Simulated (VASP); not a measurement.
# CO2 in VASP: a series of runs, part 2 of 2

VASP 6.6.1.

## (4) Single point, PBE (19.12 Å³/atom)

This run uses another cell than the first one, of 19.12 Å³/atom.

Input file INCAR:

```
SYSTEM = CO2
  PREC = Accurate
  ENCUT = 1340
  EDIFF = 1E-6
  ISMEAR = 0
  SIGMA = 0.05
  LREAL = .FALSE.
  LASPH = .TRUE.
  NELM = 120
  ALGO = Normal
  ISIF = 2
  LWAVE = .FALSE.
  LCHARG = .FALSE.
  GGA = PE
  NBANDS = 44
  GGA_COMPAT = .FALSE.
```

Input file KPOINTS:

```
regular mesh
0
G
  4 4 4
  0 0 0
```

Input file POSCAR:

```
CO2
1.0
    6.1216288543      0.0000000000      0.0000000000
    0.0000000000      6.1216288543      0.0000000000
    0.0000000000      0.0000000000      6.1216288543
C O
4 8
Direct
    0.0000000000      0.0000000000      0.0000000000
    0.5000000000      0.0000000000      0.5000000000
    0.5000000000      0.5000000000      0.0000000000
    0.0000000000      0.5000000000      0.5000000000
    0.1114834447      0.1114834447      0.1114834447
    0.3885165553      0.8885165553      0.6114834447
    0.6114834447      0.3885165553      0.8885165553
    0.8885165553      0.6114834447      0.3885165553
    0.8885165553      0.8885165553      0.8885165553
    0.6114834447      0.1114834447      0.3885165553
    0.3885165553      0.6114834447      0.1114834447
    0.1114834447      0.3885165553      0.6114834447
```

Potentials or basis: VASP PAW PBE potentials, release 64 (C_h, O_h).

Command:

```
> cat potpaw_PBE.64/C_h/POTCAR potpaw_PBE.64/O_h/POTCAR > POTCAR
> mpirun -np 1 vasp_std > vasp.out
```

Run time: 15 min. Hardware: 1 thread of AMD EPYC 7R13 (Zen 3), shared host; peak memory 1.1 GiB.

It converged, with:

| Item | Value |
| --- | --- |
| Free energy | -93.2788 eV |
| Pressure | -2.9 GPa |
| Largest force | 1.200 eV/Å |
| Band gap on the k mesh | 6.54 eV |

Forces in eV/Å, atoms in the order of the input:
```
C    0.000  0.000  0.000
C    0.000  0.000  0.000
C    0.000  0.000  0.000
C    0.000  0.000  0.000
O   -0.693 -0.693 -0.693
O    0.693  0.693 -0.693
O   -0.693  0.693  0.693
O    0.693 -0.693  0.693
O    0.693  0.693  0.693
O   -0.693 -0.693  0.693
O    0.693 -0.693 -0.693
O   -0.693  0.693 -0.693
```

Levels at points of the mesh, in eV from the valence-band top:
```csv
k point,band 29,band 30,band 31,band 32,band 33,band 34,band 35,band 36
"(0.00, 0.00, 0.00)",-0.10,-0.10,0.00,0.00,6.54,8.04,8.04,8.04
"(0.50, 0.00, 0.00)",-0.16,-0.16,-0.04,-0.04,7.79,7.79,7.98,7.98
"(0.50, 0.50, 0.00)",-0.15,-0.15,-0.15,-0.15,7.96,7.96,7.96,7.96
"(0.50, 0.50, 0.50)",-0.17,-0.17,-0.17,-0.17,8.00,8.00,8.00,8.00
```

Caveat: this functional lacks dispersion, which holds the molecules together, so the pressure and a relaxed volume are unreliable; forces of over 1 eV/Å act on the atoms, so gaps and moduli don't describe the material at rest. A k mesh can miss the band edges.

## (5) Single point, PBE (21.49 Å³/atom)

This run uses another cell than the first one, of 21.49 Å³/atom.

Input file INCAR:

```
SYSTEM = CO2
PREC = Accurate ; ENCUT = 520
EDIFF = 1E-6 ; ISMEAR = 0
SIGMA = 0.05 ; LREAL = .FALSE.
LASPH = .TRUE. ; NELM = 80
ALGO = Normal ; ISIF = 2
LWAVE = .FALSE. ; LCHARG = .FALSE.
GGA = PE ; NBANDS = 44
```

Input file KPOINTS:

```
Automatic mesh
0
G
  4 4 4
  0 0 0
```

POSCAR, as its differences from that of step 4:

```diff
@@ -2,5 +2,5 @@
 1.0
-    6.1216288543      0.0000000000      0.0000000000
-    0.0000000000      6.1216288543      0.0000000000
-    0.0000000000      0.0000000000      6.1216288543
+    6.4163229680      0.0000000000      0.0000000000
+    0.0000000000      6.4163229680      0.0000000000
+    0.0000000000      0.0000000000      6.2636144814
 C O
```

Potentials or basis: VASP PAW PBE potentials, release 64 (C, O).

Command:

```
> cat potpaw_PBE.64/C/POTCAR potpaw_PBE.64/O/POTCAR > POTCAR
> mpirun -np 1 vasp_std > vasp.out
```

Wall time 5.6 min (1 thread of Intel Xeon 6975P-C (Granite Rapids), shared host); peak memory 0.43 GiB.

The run converged. Its results:

| Item | Value |
| --- | --- |
| Free energy | -91.2359 eV |
| Pressure | -9.5 GPa |
| Largest force | 4.504 eV/Å |
| Band gap on the k mesh | 6.14 eV |

Forces in eV/Å, atoms in the order of the input:
```
C    0.000  0.000  0.000
C    0.000  0.000  0.000
C    0.000  0.000  0.000
C    0.000  0.000  0.000
O   -2.622 -2.623 -2.557
O    2.622  2.623 -2.557
O   -2.622  2.623  2.557
O    2.622 -2.623  2.557
O    2.622  2.623  2.557
O   -2.622 -2.623  2.557
O    2.622 -2.623 -2.557
O   -2.622  2.623 -2.557
```

Stress tensor (GPa, compression positive):
```
-9.66  0.00  0.00
 0.00 -9.65  0.00
 0.00  0.00 -9.17
```

Levels at points of the mesh, in eV from the valence-band top:
```
           k point  band 28  band 29  band 30  band 31  band 32  band 33  band 34  band 35  band 36  band 37
(0.00, 0.00, 0.00)    -0.10    -0.09    -0.09    -0.02     0.00     6.14     7.27     7.28     7.30     7.39
(0.50, 0.00, 0.00)    -0.16    -0.14    -0.14    -0.04    -0.04     7.25     7.25     7.26     7.26     7.40
(0.00, 0.50, 0.00)    -0.16    -0.14    -0.14    -0.05    -0.05     7.26     7.26     7.27     7.27     7.39
(0.50, 0.50, 0.00)    -0.15    -0.13    -0.13    -0.13    -0.13     7.26     7.26     7.26     7.26     7.58
(0.00, 0.00, 0.50)    -0.15    -0.14    -0.14    -0.05    -0.05     7.26     7.26     7.31     7.31     7.40
(0.50, 0.00, 0.50)    -0.15    -0.13    -0.13    -0.13    -0.13     7.25     7.25     7.25     7.25     7.59
(0.00, 0.50, 0.50)    -0.15    -0.13    -0.13    -0.13    -0.13     7.26     7.26     7.26     7.26     7.59
(0.50, 0.50, 0.50)    -0.15    -0.14    -0.14    -0.14    -0.14     7.26     7.26     7.26     7.26     7.69
```

Caveat: the cell stands under tension; this functional lacks dispersion, which holds the molecules together, so the pressure and a relaxed volume are unreliable; forces of over 1 eV/Å act on the atoms, so gaps and moduli don't describe the material at rest.

## (6) Single point, PBE (21.49 Å³/atom)

This run uses another cell than the first one, of 21.49 Å³/atom.

Input file INCAR:

```
PREC = Accurate
ENCUT = 520
EDIFF = 1E-6
ISMEAR = 0
SIGMA = 0.05
LREAL = F
LASPH = T
NELM = 60
ALGO = Normal
ISIF = 2
LWAVE = F
LCHARG = F
GGA = PE
NBANDS = 44
```

Input file KPOINTS:

```
Automatic mesh
0
Gamma
  4 4 4
```

POSCAR, as its differences from that of step 5:

```diff
@@ -2,5 +2,5 @@
 1.0
-    6.4163229680      0.0000000000      0.0000000000
-    0.0000000000      6.4163229680      0.0000000000
-    0.0000000000      0.0000000000      6.2636144814
+    6.3140685711      0.0000000000      0.0000000000
+    0.0000000000      6.3140685711      0.0000000000
+    0.0000000000      0.0000000000      6.4681318443
 C O
```

Potentials or basis: VASP PAW PBE potentials, release 64 (C, O).

Command:

```
> cat potpaw_PBE.64/C/POTCAR potpaw_PBE.64/O/POTCAR > POTCAR
> mpirun -np 1 vasp_std > vasp.out
```

OUTCAR:

```text
PREC = Accurate
   ENCUT = 520
   EDIFF = 1E-6
   ISMEAR = 0
   LREAL = F
   LASPH = T
   NELM = 60
   ISIF = 2
   GGA = PE

 ion  position               nearest neighbor table
   1  0.000  0.000  0.000-   5 1.23   9 1.23
   2  0.500  0.000  0.500-   6 1.23  10 1.23
   3  0.500  0.500  0.000-   7 1.23  11 1.23
   4  0.000  0.500  0.500-   8 1.23  12 1.23
   5  0.111  0.111  0.111-   1 1.23
   6  0.389  0.889  0.611-   2 1.23
   7  0.611  0.389  0.889-   3 1.23
   8  0.889  0.611  0.389-   4 1.23
   9  0.889  0.889  0.889-   1 1.23
  10  0.611  0.111  0.389-   2 1.23
  11  0.389  0.611  0.111-   3 1.23
  12  0.111  0.389  0.611-   4 1.23

  LATTYP: Found a simple tetragonal cell.
 ALAT       =     6.3140685711
 C/A-ratio  =     1.0244000000

  Lattice vectors:

 A1 = (   6.3140685711,   0.0000000000,   0.0000000000)
 A2 = (   0.0000000000,   6.3140685711,   0.0000000000)
 A3 = (   0.0000000000,   0.0000000000,   6.4681318443)

Analysis of symmetry for initial positions (statically):
=====================================================================
 Subroutine PRICEL returns:
 Original cell was already a primitive cell.

 Routine SETGRP: Setting up the symmetry group for a
 simple tetragonal supercell.

 Subroutine GETGRP returns: Found  8 space group operations
 (whereof  2 operations were pure point group operations)
 out of a pool of 16 trial point group operations.

The static configuration has the point symmetry S_2 .
 The point group associated with its full space group is D_2h.

Analysis of symmetry for dynamics (positions and initial velocities):
=====================================================================
 Subroutine PRICEL returns:
 Original cell was already a primitive cell.

 Routine SETGRP: Setting up the symmetry group for a
 simple tetragonal supercell.

 Subroutine GETGRP returns: Found  8 space group operations
 (whereof  2 operations were pure point group operations)
 out of a pool of 16 trial point group operations.

The dynamic configuration has the point symmetry S_2 .
 The point group associated with its full space group is D_2h.

 Subroutine INISYM returns: Found  8 space group operations
 (whereof  2 operations are pure point group operations),
 and found     1 'primitive' translations

----------------------------------------------------------------------------------------

                                     Primitive cell

  volume of cell :     257.8680

  direct lattice vectors                    reciprocal lattice vectors
     6.314068571  0.000000000  0.000000000     0.158376487  0.000000000  0.000000000
     0.000000000  6.314068571  0.000000000     0.000000000  0.158376487  0.000000000
     0.000000000  0.000000000  6.468131844     0.000000000  0.000000000  0.154604146

  length of vectors
     6.314068571  6.314068571  6.468131844     0.158376487  0.158376487  0.154604146

  position of ions in fractional coordinates (direct lattice)
     0.000000000  0.000000000  0.000000000
[... 78 lines left out ...]
  0.250000  0.250000  0.500000      4.000000
 [... further k-points ...]
   k-points           NKPTS =     27   k-points in BZ     NKDIM =     27   number of bands    NBANDS=     44
   number of dos      NEDOS =    301   number of ions     NIONS =     12
   total plane-waves  NPLWV = 110592
   dimension x,y,z NGX =    48 NGY =   48 NGZ =   48
   dimension x,y,z NGXF=    96 NGYF=   96 NGZF=   96
   ions per type =               4   8
   NGX,Y,Z   is equivalent  to a cutoff of  12.64, 12.64, 12.34 a.u.
   NGXF,Y,Z  is equivalent  to a cutoff of  25.28, 25.28, 24.67 a.u.
 SYSTEM =  unknown system
   PREC   = accura    normal or accurate (medium, high low for compatibility)
   ISTART =      0    job   : 0-new  1-cont  2-samecut
   ICHARG =      2    charge: 1-file 2-atom 10-const
   ISPIN  =      1    spin polarized calculation?
   LNONCOLLINEAR =      F non collinear calculations
   LSORBIT =      F    spin-orbit coupling
   LASPH  =      T    aspherical Exc in radial PAW
   ENCUT  =  520.0 eV  38.22 Ry    6.18 a.u.  11.74 11.74 12.03*2*pi/ulx,y,z
   NELM   =     60;   NELMIN=  2; NELMDL= -5     # of ELM steps
   EDIFF  = 0.1E-05   stopping-criterion for ELM
   LREAL  =      F    real-space projection
   EDIFFG = 0.1E-04   stopping-criterion for IOM
   NSW    =      0    number of steps for IOM
   IBRION =     -1    ionic relax: 0-MD 1-quasi-New 2-CG
   NFREE  =      0    steps in history (QN), initial steepest desc. (CG)
   ISIF   =      2    stress and relaxation
   ISYM   =      2    0-nonsym 1-usesym 2-fastsym
   POTIM  = 0.5000    time-step for ionic-motion
   TEBEG  =    0.0;   TEEND  =   0.0 temperature during run
   PSTRESS=    0.0 pullay stress
   NELECT =      64.0000    total number of electrons
   NUPDOWN=      -1.0000    fix difference up-down
   EMIN   =  10.00;   EMAX   =-10.00  energy-range for DOS
   EFERMI =   0.00;   METHOD = LEGACY
   ISMEAR =     0;   SIGMA  =   0.05  broadening in eV -4-tet -1-fermi 0-gaus
   EFERMI_NEDOS =   21; number of points for ismear=-14 and -15
   IALGO  =     38    algorithm
   IMIX   =      4    mixing-type and parameters
     AMIX     =   0.40;   BMIX     =  1.00
     AMIX_MAG =   1.60;   BMIX_MAG =  1.00
  volume/ion in A,a.u.               =      21.49       145.01
  Fermi-wavevector in a.u.,A,eV,Ry     =   1.028811  1.944171 14.401120  1.058452
  Thomas-Fermi vector in A             =   2.162827
   LORBIT       =      0    0 simple, 1 ext, 2 COOP (PROOUT), +10 PAW based schemes
   GGA     = PE    functional components
   LHFCALC =     F    Hartree Fock is set to
   AEXX    =    0.0000 exact exchange contribution
   IVDW    =     0    specifies the selected vdW correction
   LEPSILON=     F    determine dielectric tensor
   LRPA    =     F    only Hartree local field effects (RPA)
 non-spin polarized calculation
 Gauss-broadening in eV      SIGMA  =   0.05
  energy-cutoff  :      520.00
  volume of cell :      257.87
 maximum number of plane-waves:      7000
 NGX is ok and might be reduce to    48

 number of electron      64.0000009 magnetization

 Free energy of the ion-electron system (eV)
  ---------------------------------------------------
  ext. energy  EPLUGINS =         0.00000000
  ---------------------------------------------------
  free energy    TOTEN  =       -91.23553515 eV

  energy without entropy =      -91.23553515  energy(sigma->0) =      -91.23553515

 E-fermi :  -5.0309     XC(G=0):  -6.3904

 val. band max:       -5.3243418281   @ k =   0.0000   0.0000   0.0000
 cond. band min:       0.8184479951   @ k =   0.0000   0.0000   0.0000
 fundamental gap:      6.1427898232
 Fermi energy:        -5.0309279980

 k-point     1 :       0.0000    0.0000    0.0000
  band No.  band energies     occupation
      1     -24.9866      2.00000
      2     -24.9297      2.00000
      3     -24.9265      2.00000
      4     -24.9259      2.00000
      5     -23.9600      2.00000
      6     -23.9573      2.00000
[... 1117 lines left out ...]
     43       3.5602      0.00000
     44       3.5602      0.00000

 [... further k-points ...]

------------------------ aborting loop because EDIFF is reached ----------------------------------------

  FORCE on cell =-STRESS in cart. coord.  units (eV):
  Direction    XX          YY          ZZ          XY          YZ          ZX
  --------------------------------------------------------------------------------------
  -------------------------------------------------------------------------------------
  Total      -15.0198806    -15.0171762    -15.8090919      0.0000000      0.0000000      0.0000000
  in kB      -93.3210489    -93.3042457    -98.2245513      0.0000000      0.0000000      0.0000000
  external PRESSURE =     -94.9499486 kB  Pullay stress =       0.0000000 kB

 VOLUME and BASIS-vectors are now :
 -----------------------------------------------------------------------------
  energy-cutoff  :      520.00
  volume of cell :      257.87
      direct lattice vectors                 reciprocal lattice vectors
     6.314068571  0.000000000  0.000000000     0.158376487  0.000000000  0.000000000
     0.000000000  6.314068571  0.000000000     0.000000000  0.158376487  0.000000000
     0.000000000  0.000000000  6.468131844     0.000000000  0.000000000  0.154604146

 POSITION                                       TOTAL-FORCE (eV/Angst)
 -----------------------------------------------------------------------------------
      0.00000      0.00000      0.00000         0.000000     -0.000000      0.000000
      3.15703      0.00000      3.23407         0.000000     -0.000000      0.000000
      3.15703      3.15703      0.00000         0.000000     -0.000000      0.000000
      0.00000      3.15703      3.23407         0.000000     -0.000000      0.000000
      0.70391      0.70391      0.72109        -2.579246     -2.577456     -2.644623
      2.45312      5.61015      3.95516         2.579246      2.577456     -2.644623
      3.86095      2.45312      5.74704        -2.579246      2.577456      2.644623
      5.61015      3.86095      2.51298         2.579246     -2.577456      2.644623
      5.61015      5.61015      5.74704         2.579246      2.577456      2.644623
      3.86095      0.70391      2.51298        -2.579246     -2.577456      2.644623
      2.45312      3.86095      0.72109         2.579246     -2.577456     -2.644623
      0.70391      2.45312      3.95516        -2.579246      2.577456     -2.644623
 -----------------------------------------------------------------------------------
    total drift:                                0.000000      0.000000      0.000000

  FREE ENERGIE OF THE ION-ELECTRON SYSTEM (eV)
  ---------------------------------------------------
  free  energy   TOTEN  =       -91.2355351521 eV

  energy  without entropy=      -91.2355351521  energy(sigma->0) =      -91.23553515
```

Run time: 5.7 min. Hardware: 1 thread of Intel Xeon 6975P-C (Granite Rapids), shared host; peak memory 0.43 GiB.

What came out:

```yaml
Free_energy: -91.2355 eV
Pressure: -9.5 GPa
Largest_force: 4.504 eV/Å
Band_gap_on_the_k_mesh: 6.14 eV
```

Forces in eV/Å, atoms in the order of the input:
```
C    0.000  0.000  0.000
C    0.000  0.000  0.000
C    0.000  0.000  0.000
C    0.000  0.000  0.000
O   -2.579 -2.577 -2.645
O    2.579  2.577 -2.645
O   -2.579  2.577  2.645
O    2.579 -2.577  2.645
O    2.579  2.577  2.645
O   -2.579 -2.577  2.645
O    2.579 -2.577 -2.645
O   -2.579  2.577 -2.645
```

Stress tensor (GPa, compression positive):
```
-9.33  0.00  0.00
 0.00 -9.33  0.00
 0.00  0.00 -9.82
```

Levels at points of the mesh, in eV from the valence-band top:
```csv
k point,band 30,band 31,band 32,band 33,band 34,band 35
"(0.00, 0.00, 0.00)",-0.09,-0.02,0.00,6.14,7.27,7.29
"(0.50, 0.00, 0.00)",-0.14,-0.05,-0.05,7.27,7.27,7.29
"(0.00, 0.50, 0.00)",-0.14,-0.05,-0.05,7.25,7.25,7.30
"(0.50, 0.50, 0.00)",-0.13,-0.13,-0.13,7.25,7.25,7.25
"(0.00, 0.00, 0.50)",-0.14,-0.04,-0.04,7.25,7.25,7.26
"(0.50, 0.00, 0.50)",-0.13,-0.13,-0.13,7.26,7.26,7.26
"(0.00, 0.50, 0.50)",-0.13,-0.13,-0.13,7.26,7.26,7.26
"(0.50, 0.50, 0.50)",-0.14,-0.14,-0.14,7.26,7.26,7.26
```

Caveat: the cell stands under tension; this functional lacks dispersion, which holds the molecules together, so the pressure and a relaxed volume are unreliable; forces of over 1 eV/Å act on the atoms, so gaps and moduli don't describe the material at rest. As with any semilocal functional, this PBE gap is likely too small.

## (7) The runs side by side

| potentials or basis | cell | cutoff (eV) | gap on the mesh (eV) | pressure (GPa) | largest force (eV/Å) |
| --- | --- | --- | --- | --- | --- |
| VASP PAW PBE potentials, release 64 (C, O) | a = 6.234, b = 6.234, c = 6.086 Å, 12 atoms | 520 | 6.41 | -4.1 | 1.76 |
| VASP PAW PBE potentials, release 64 (C, O) | a = 6.073, b = 6.073, c = 6.221 Å, 12 atoms | 520 | 6.50 | -1.6 | 0.63 |
| VASP PAW PBE potentials, release 64 (C_h, O_h) | a = 6.122 Å, 12 atoms | 1340 | 6.54 | -2.9 | 1.20 |
| VASP PAW PBE potentials, release 64 (C, O) | a = 6.416, b = 6.416, c = 6.264 Å, 12 atoms | 520 | 6.14 | -9.5 | 4.50 |
| VASP PAW PBE potentials, release 64 (C, O) | a = 6.314, b = 6.314, c = 6.468 Å, 12 atoms | 520 | 6.14 | -9.5 | 4.50 |

Alike in all rows: task single point; level PBE; no spin polarisation; k mesh 4 × 4 × 4; smearing gaussian 0.05 eV.

Caveats: this functional lacks dispersion, which holds the molecules together, so the pressure and a relaxed volume are unreliable; forces of over 1 eV/Å act on the atoms, so gaps and moduli don't describe the material at rest (at least some runs); the cell stands under tension (at least some runs).

Total energies depend on the potentials used, so only differences within one code and one set of settings carry meaning.
